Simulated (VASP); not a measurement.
In2SeS (an interface model), 8 atoms in the cell. The cell holds layers of an interface, 8 atoms: a = 3.877 Å, b = 3.877 Å, c = 28.760 Å, α = 90.00°, β = 90.00°, γ = 120.00°. 

| Item | Value |
| --- | --- |
| Program | VASP 6.6.1 |
| Task | single point |
| Functional | PBEsol |
| Dispersion | D3(BJ) |
| Potentials or basis | VASP PAW PBE potentials, release 64 (Se, In_d, S) |
| Cutoff | 400 eV |
| k mesh | 12 × 12 × 1 |
| Occupations | gaussian, width 0.04 eV |
| Spin | no spin polarisation |
| Dipole correction | yes |
| Further INCAR settings | ALGO = Normal; EDIFF = 1e-06; NBANDS = 48; NELMDL = -8 |

Potentials or basis: VASP PAW PBE potentials, release 64 (Se, In_d, S).

Run with:

```console
$ cat potpaw_PBE.64/Se/POTCAR potpaw_PBE.64/In_d/POTCAR potpaw_PBE.64/S/POTCAR > POTCAR
$ mpirun -np 1 vasp_std > vasp.out
```

Hardware: 1 thread of Oxide Virtual Turin-like Processor, with other jobs on the host.

Q: Estimate the wall time of this run.

A: Run time: 8.2 min on 1 thread of Oxide Virtual Turin-like Processor (shared host), peak memory 0.46 GiB. Counts: scf iterations 29, k points 19.
